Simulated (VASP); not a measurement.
# Ni (Pm-3m) in VASP: a series of runs

Ni is run at these levels: RPBE; tasks: single point.

Program: VASP 6.6.1. These are calculated values, not measurements. Logs are shortened: lines on timing, memory, paths and dates and some standing lists are left out, and cuts for length are marked.

### Step 1. The cell of the first run

Symmetry: Pm-3m, No. 221, cubic system. Conventional cell: a = 2.352 Å, b = 2.352 Å, c = 2.352 Å, α = 90.00°, β = 90.00°, γ = 90.00°. Within 3.1 Å of Ni (site symmetry m-3m) lie 6 Ni at 2.35 Å.

This isn't the form of Ni at room conditions, which is fcc.

### Step 2. Single point, RPBE

INCAR

```
ALGO = Normal
EDIFF = 1E-7
ENCUT = 520
GGA = RP
ISIF = 2
ISMEAR = -1
LASPH = True
LCHARG = False
LREAL = False
LWAVE = False
NBANDS = 11
NELM = 60
PREC = Accurate
SIGMA = 0.1
```

KPOINTS

```
k-points
0
Gamma
  14 14 14
```

POSCAR

```
Ni
1.0
    2.3518968950      0.0000000000      0.0000000000
    0.0000000000      2.3518968950      0.0000000000
    0.0000000000      0.0000000000      2.3518968950
Ni
1
Direct
    0.0000000000      0.0000000000      0.0000000000
```

Potentials or basis: VASP PAW PBE potentials, release 64 (Ni).

Launch:

```bash
> cat potpaw_PBE.64/Ni/POTCAR > POTCAR
> mpirun -np 1 vasp_std > vasp.out
```

OUTCAR:

```text
EDIFF = 1E-7
   ENCUT = 520
   GGA = RP
   ISIF = 2
   ISMEAR = -1
   LASPH = True
   LREAL = False
   NELM = 60
   PREC = Accurate

 ion  position               nearest neighbor table
   1  0.000  0.000  0.000-

  LATTYP: Found a simple cubic cell.
 ALAT       =     2.3518968950

  Lattice vectors:

 A1 = (   2.3518968950,   0.0000000000,   0.0000000000)
 A2 = (   0.0000000000,   2.3518968950,   0.0000000000)
 A3 = (   0.0000000000,   0.0000000000,   2.3518968950)

Analysis of symmetry for initial positions (statically):
=====================================================================
 Subroutine PRICEL returns:
 Original cell was already a primitive cell.

 Routine SETGRP: Setting up the symmetry group for a
 simple cubic supercell.

 Subroutine GETGRP returns: Found 48 space group operations
 (whereof 48 operations were pure point group operations)
 out of a pool of 48 trial point group operations.

The static configuration has the point symmetry O_h .

Analysis of symmetry for dynamics (positions and initial velocities):
=====================================================================
 Subroutine PRICEL returns:
 Original cell was already a primitive cell.

 Routine SETGRP: Setting up the symmetry group for a
 simple cubic supercell.

 Subroutine GETGRP returns: Found 48 space group operations
 (whereof 48 operations were pure point group operations)
 out of a pool of 48 trial point group operations.

The dynamic configuration has the point symmetry O_h .

 Subroutine INISYM returns: Found 48 space group operations
 (whereof 48 operations are pure point group operations),
 and found     1 'primitive' translations

----------------------------------------------------------------------------------------

                                     Primitive cell

  volume of cell :      13.0093

  direct lattice vectors                    reciprocal lattice vectors
     2.351896895  0.000000000  0.000000000     0.425188707  0.000000000  0.000000000
     0.000000000  2.351896895  0.000000000     0.000000000  0.425188707  0.000000000
     0.000000000  0.000000000  2.351896895     0.000000000  0.000000000  0.425188707

  length of vectors
     2.351896895  2.351896895  2.351896895     0.425188707  0.425188707  0.425188707

  position of ions in fractional coordinates (direct lattice)
     0.000000000  0.000000000  0.000000000

  ion indices of the primitive-cell ions
   primitive index   ion index
                 1           1

----------------------------------------------------------------------------------------

 KPOINTS: k-points

Automatic generation of k-mesh.
 Grid dimensions read from file:
 generate k-points for:   14   14   14

 Generating k-lattice:

  Cartesian coordinates                     Fractional coordinates (reciprocal lattice)
     0.030370622  0.000000000  0.000000000     0.071428571  0.000000000  0.000000000
     0.000000000  0.030370622  0.000000000     0.000000000  0.071428571  0.000000000
     0.000000000  0.000000000  0.030370622     0.000000000  0.000000000  0.071428571

  Length of vectors
     0.030370622  0.030370622  0.030370622

  Shift w.r.t. Gamma in fractional coordinates (k-lattice)
     0.000000000  0.000000000  0.000000000

 Subroutine IBZKPT returns following result:
 ===========================================

 Found    120 irreducible k-points:

 Following reciprocal coordinates:
            Coordinates               Weight
  0.000000  0.000000  0.000000      1.000000
  0.071429  0.000000  0.000000      6.000000
  0.142857  0.000000  0.000000      6.000000
  0.214286  0.000000  0.000000      6.000000
  0.285714  0.000000  0.000000      6.000000
  0.357143  0.000000  0.000000      6.000000
[... 16 lines left out ...]
  0.285714  0.214286  0.000000     24.000000
  0.357143  0.214286  0.000000     24.000000
 [... further k-points ...]
   k-points           NKPTS =    120   k-points in BZ     NKDIM =    120   number of bands    NBANDS=     11
   number of dos      NEDOS =    301   number of ions     NIONS =      1
   total plane-waves  NPLWV =   5832
   dimension x,y,z NGX =    18 NGY =   18 NGZ =   18
   dimension x,y,z NGXF=    36 NGYF=   36 NGZF=   36
   ions per type =               1
   NGX,Y,Z   is equivalent  to a cutoff of  12.72, 12.72, 12.72 a.u.
   NGXF,Y,Z  is equivalent  to a cutoff of  25.45, 25.45, 25.45 a.u.
 SYSTEM =  unknown system
   PREC   = accura    normal or accurate (medium, high low for compatibility)
   ISTART =      0    job   : 0-new  1-cont  2-samecut
   ICHARG =      2    charge: 1-file 2-atom 10-const
   ISPIN  =      1    spin polarized calculation?
   LNONCOLLINEAR =      F non collinear calculations
   LSORBIT =      F    spin-orbit coupling
   LASPH  =      T    aspherical Exc in radial PAW
   ENCUT  =  520.0 eV  38.22 Ry    6.18 a.u.   4.37  4.37  4.37*2*pi/ulx,y,z
   NELM   =     60;   NELMIN=  2; NELMDL= -5     # of ELM steps
   EDIFF  = 0.1E-06   stopping-criterion for ELM
   LREAL  =      F    real-space projection
   EDIFFG = 0.1E-05   stopping-criterion for IOM
   NSW    =      0    number of steps for IOM
   IBRION =     -1    ionic relax: 0-MD 1-quasi-New 2-CG
   NFREE  =      0    steps in history (QN), initial steepest desc. (CG)
   ISIF   =      2    stress and relaxation
   ISYM   =      2    0-nonsym 1-usesym 2-fastsym
   POTIM  = 0.5000    time-step for ionic-motion
   TEBEG  =    0.0;   TEEND  =   0.0 temperature during run
   PSTRESS=    0.0 pullay stress
   NELECT =      10.0000    total number of electrons
   NUPDOWN=      -1.0000    fix difference up-down
   EMIN   =  10.00;   EMAX   =-10.00  energy-range for DOS
   EFERMI =   0.00;   METHOD = LEGACY
   ISMEAR =    -1;   SIGMA  =   0.10  broadening in eV -4-tet -1-fermi 0-gaus
   EFERMI_NEDOS =   21; number of points for ismear=-14 and -15
   IALGO  =     38    algorithm
   IMIX   =      4    mixing-type and parameters
     AMIX     =   0.40;   BMIX     =  1.00
     AMIX_MAG =   1.60;   BMIX_MAG =  1.00
  volume/ion in A,a.u.               =      13.01        87.79
  Fermi-wavevector in a.u.,A,eV,Ry     =   1.499650  2.833927 30.598820  2.248950
  Thomas-Fermi vector in A             =   2.611252
   LORBIT       =      0    0 simple, 1 ext, 2 COOP (PROOUT), +10 PAW based schemes
   GGA     = RP    functional components
   LHFCALC =     F    Hartree Fock is set to
   AEXX    =    0.0000 exact exchange contribution
   IVDW    =     0    specifies the selected vdW correction
   LEPSILON=     F    determine dielectric tensor
   LRPA    =     F    only Hartree local field effects (RPA)
 non-spin polarized calculation
  energy-cutoff  :      520.00
  volume of cell :       13.01
 maximum number of plane-waves:       365
 NGX is ok and might be reduce to    18
   NGX =  9   NGY =  9   NGZ =  9

 number of electron      10.0000004 magnetization

 Free energy of the ion-electron system (eV)
  ---------------------------------------------------
  ext. energy  EPLUGINS =         0.00000000
  ---------------------------------------------------
  free energy    TOTEN  =        -4.29948963 eV

  energy without entropy =       -4.21781397  energy(sigma->0) =       -4.25865180

 E-fermi :   7.1512     XC(G=0): -12.0084

 val. band max:        7.1476243004   @ k =   0.4286   0.3571   0.2143
 cond. band min:       7.1530930993   @ k =   0.1429   0.0714   0.0000
 fundamental gap:      0.0054687988
 Fermi energy:         7.1512146202

 k-point     1 :       0.0000    0.0000    0.0000
  band No.  band energies     occupation
      1      -0.5425      2.00000
      2       4.0289      2.00000
      3       4.0289      2.00000
      4       7.1874      0.82109
      5       7.1874      0.82109
      6       7.1874      0.82109
      7      26.3240      0.00000
      8      26.3240      0.00000
      9      26.3240      0.00000
     10      30.0102      0.00000
     11      30.0102      0.00000

 k-point     2 :       0.0714    0.0000    0.0000
  band No.  band energies     occupation
      1      -0.3951      2.00000
      2       4.0488      2.00000
      3       4.0924      2.00000
      4       7.1338      1.08696
      5       7.1338      1.08696
      6       7.1917      0.80041
      7      24.4187      0.00000
      8      26.5230      0.00000
      9      26.5230      0.00000
     10      30.0484      0.00000
     11      31.3135      0.00000

 k-point     3 :       0.1429    0.0000    0.0000
  band No.  band energies     occupation
      1       0.0381      2.00000
      2       4.1049      2.00000
      3       4.2765      2.00000
      4       6.9863      1.67746
      5       6.9863      1.67746
      6       7.2037      0.74337
      7      21.4523      0.00000
      8      27.1067      0.00000
      9      27.1067      0.00000
     10      30.1636      0.00000
     11      32.2303      0.00000

 k-point     4 :       0.2143    0.0000    0.0000
  band No.  band energies     occupation
      1       0.7273      2.00000
      2       4.1869      2.00000
      3       4.5637      2.00000
      4       6.7800      1.95232
      5       6.7800      1.95232
      6       7.2212      0.66390
      7      18.5382      0.00000
      8      28.0404      0.00000
      9      28.0404      0.00000
     10      30.3558      0.00000
     11      32.6203      0.00000
[... 239 lines left out ...]
 k-point    22 :       0.2143    0.2143    0.0000
  band No.  band energies     occupation
      1       1.8959      2.00000
      2       4.4894      2.00000
      3       4.9809      2.00000
      4       6.4330      1.99848
      5       6.7916      1.94659
      6       6.8761      1.87997
      7      18.9248      0.00000
      8      20.8050      0.00000
      9      29.7065      0.00000
     10      32.0016      0.00000
     11      34.4240      0.00000

 k-point    23 :       0.2857    0.2143    0.0000
  band No.  band energies     occupation
      1       2.6478      2.00000
      2       4.5769      2.00000
      3       5.2857      2.00000
      4       6.4454      1.99828
      5       6.6161      1.99056
      6       6.8715      1.88500
      7      16.7813      0.00000
      8      21.1739      0.00000
      9      30.9142      0.00000
     10      31.8801      0.00000
     11      32.4578      0.00000

 k-point    24 :       0.3571    0.2143    0.0000
  band No.  band energies     occupation
      1       3.3840      2.00000
      2       4.6136      2.00000
      3       5.3820      2.00000
      4       6.4366      1.99843
      5       6.8948      1.85704
      6       6.9752      1.70657
      7      14.3794      0.00000
      8      22.2896      0.00000
      9      29.5166      0.00000
     10      32.3790      0.00000
     11      32.9547      0.00000

 [... further k-points ...]

------------------------ aborting loop because EDIFF is reached ----------------------------------------

  FORCE on cell =-STRESS in cart. coord.  units (eV):
  Direction    XX          YY          ZZ          XY          YZ          ZX
  --------------------------------------------------------------------------------------
  -------------------------------------------------------------------------------------
  Total        0.0006008      0.0006008      0.0006008      0.0000000      0.0000000      0.0000000
  in kB        0.0739983      0.0739983      0.0739983      0.0000000      0.0000000      0.0000000
  external PRESSURE =       0.0739983 kB  Pullay stress =       0.0000000 kB

 VOLUME and BASIS-vectors are now :
 -----------------------------------------------------------------------------
  energy-cutoff  :      520.00
  volume of cell :       13.01
      direct lattice vectors                 reciprocal lattice vectors
     2.351896895  0.000000000  0.000000000     0.425188707  0.000000000  0.000000000
     0.000000000  2.351896895  0.000000000     0.000000000  0.425188707  0.000000000
     0.000000000  0.000000000  2.351896895     0.000000000  0.000000000  0.425188707

 POSITION                                       TOTAL-FORCE (eV/Angst)
 -----------------------------------------------------------------------------------
      0.00000      0.00000      0.00000         0.000000      0.000000      0.000000
 -----------------------------------------------------------------------------------
    total drift:                                0.000000      0.000000      0.000000

  FREE ENERGIE OF THE ION-ELECTRON SYSTEM (eV)
  ---------------------------------------------------
  free  energy   TOTEN  =        -4.2994896331 eV

  energy  without entropy=       -4.2178139714  energy(sigma->0) =       -4.25865180
```

Wall time 15 s (1 thread of Intel Xeon 8259CL, shared host); peak memory 0.13 GiB.

Results:

```
Free energy            : -4.2995 eV
Pressure               : 0.0 GPa
Band gap on the k mesh : zero (bands 5 and 6 overlap by 1.22 eV)
```

Levels at points of the mesh, in eV from the Fermi level:
```tsv
k point	band 1	band 2	band 3	band 4	band 5	band 6	band 7	band 8	band 9	band 10
(0.00, 0.00, 0.00)	-7.69	-3.12	-3.12	0.04	0.04	0.04	19.17	19.17	19.17	22.86
(0.50, 0.00, 0.00)	-3.57	-2.71	-0.96	-0.96	-0.89	0.12	3.71	24.17	26.23	26.33
(0.50, 0.50, 0.00)	-3.69	-2.40	-0.76	-0.76	0.71	5.21	5.21	11.07	11.17	30.69
(0.50, 0.50, 0.50)	-2.78	-2.78	-2.78	0.77	0.77	11.63	11.63	11.63	13.71	16.82
```

Caveat: the PAW data sets were made with another functional, which shifts forces and pressure a little; the run has no spin polarisation.

### Step 3. Single point, RPBE (11.45 Å³/atom)

This run uses another cell than the first one, of 11.45 Å³/atom.

INCAR

```
PREC = Accurate
ENCUT = 520
EDIFF = 1E-6
ISMEAR = -1
SIGMA = 0.1
LREAL = F
LASPH = T
NELM = 80
ALGO = Normal
ISIF = 2
LWAVE = F
LCHARG = F
GGA = RP
NBANDS = 11
```

KPOINTS

```
regular mesh
0
Gamma
  22 22 22
```

POSCAR

```
Ni
1.0
    2.2537850969      0.0000000000      0.0000000000
    0.0000000000      2.2537850969      0.0000000000
    0.0000000000      0.0000000000      2.2537850969
Ni
1
Direct
    0.0000000000      0.0000000000      0.0000000000
```

Potentials or basis: VASP PAW PBE potentials, release 64 (Ni).

Launch:

```bash
> cat potpaw_PBE.64/Ni/POTCAR > POTCAR
> mpirun -np 1 vasp_std > vasp.out
```

It took 33 s on 1 thread of Intel Xeon 8259CL, shared host; peak memory 0.16 GiB.

Results (log left out):

* Free energy: -4.2045 eV
* Pressure: 22.3 GPa
* Band gap on the k mesh: zero (bands 5 and 6 overlap by 1.44 eV)

Levels at points of the mesh, in eV from the Fermi level:
| k point | band 2 | band 3 | band 4 | band 5 | band 6 | band 7 | band 8 | band 9 |
| --- | --- | --- | --- | --- | --- | --- | --- | --- |
| (0.00, 0.00, 0.00) | -3.73 | -3.73 | 0.06 | 0.06 | 0.06 | 20.71 | 20.71 | 20.71 |
| (0.50, 0.00, 0.00) | -3.23 | -1.28 | -1.15 | -1.15 | 0.17 | 4.36 | 25.40 | 28.14 |
| (0.50, 0.50, 0.00) | -2.82 | -0.90 | -0.90 | 0.88 | 5.55 | 5.55 | 11.94 | 12.75 |
| (0.50, 0.50, 0.50) | -3.37 | -3.37 | 0.94 | 0.94 | 12.84 | 12.84 | 12.84 | 14.06 |

Caveat: the cell stands under pressure; the PAW data sets were made with another functional, which shifts forces and pressure a little; the run has no spin polarisation. Spin polarisation is off, so any magnetic state and its effect on volume and gap are missing.
